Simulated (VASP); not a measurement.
Set up this calculation in VASP 6.6.1, as the native input.

```yaml
Task: relaxation of cell and atoms
Functional: PBE
Potentials_or_basis: VASP PAW PBE potentials, release 64 (Ta_pv, C)
Cutoff: 600 eV
k_mesh: 6 × 6 × 6
Occupations: gaussian, width 0.1 eV
Spin: no spin polarisation
Dipole_correction: no
Further_INCAR_settings: ALGO = Normal; EDIFF = 1e-07; IBRION = 2; EDIFFG = -0.04; NSW = 90; ISIF = 3
```

The structure of TaC2 lies in POSCAR:

```
TaC2
1.0
    0.0000000000      3.1046848613      3.1046848613
    3.1046848613      0.0000000000      3.1046848613
    3.1046848613      3.1046848613      0.0000000000
Ta C
2 4
Direct
    0.0000000000      0.0000000000      0.0000000000
    0.2500000000      0.2500000000      0.2500000000
    0.6250000000      0.6250000000      0.6250000000
    0.1250000000      0.6250000000      0.6250000000
    0.6250000000      0.6250000000      0.1250000000
    0.6250000000      0.1250000000      0.6250000000
```

The cell was generated, and may not be a known phase.

These files were run (other wordings do the same):

INCAR

```
ALGO     = Normal         # electronic algorithm
EDIFF    = 1E-7           # SCF threshold, eV
EDIFFG   = -0.04          # ionic threshold
ENCUT    = 600            # plane-wave cutoff, eV
GGA      = PE             # functional
GGA_COMPAT= False        
IBRION   = 2              # ionic algorithm
ISIF     = 3              # what is computed and relaxed
ISMEAR   = 0              # smearing method
LASPH    = True           # aspherical terms in the spheres
LCHARG   = False          # write CHGCAR
LREAL    = False          # projectors in reciprocal space
LWAVE    = False          # write WAVECAR
NELM     = 120            # most SCF steps
NELMIN   = 4            
NSW      = 90             # ionic steps
PREC     = Accurate       # precision mode
SIGMA    = 0.1            # smearing width, eV
```

KPOINTS

```
k-points
0
Gamma
  6 6 6
```

Potentials or basis: VASP PAW PBE potentials, release 64 (Ta_pv, C).

The run is started by

```console
$ cat potpaw_PBE.64/Ta_pv/POTCAR potpaw_PBE.64/C/POTCAR > POTCAR
$ mpirun -np 1 vasp_std > vasp.out
```

Results of the run:

| Item | Value |
| --- | --- |
| Relaxed volume | 9.93 Å³/atom |
| Relaxed cell | a = 4.383 Å, b = 4.383 Å, c = 4.383 Å, α = 60.00°, β = 60.00°, γ = 60.00° |
| Space group after relaxing (to 0.1 Å) | Fd-3m (No. 227) |
| Energy gained by relaxing | 0.2 meV/atom |
| Ionic steps | 3 |
| Pressure after relaxing | 0.0 GPa |
| Band gap on the k mesh | zero (bands 19 and 20 overlap by 1.81 eV) |

Caveat: spin-orbit coupling is left out, which moves the levels of the heavy elements.

It took 80 s on 1 thread of Intel Xeon 8481C (shared host), peak memory 0.22 GiB.
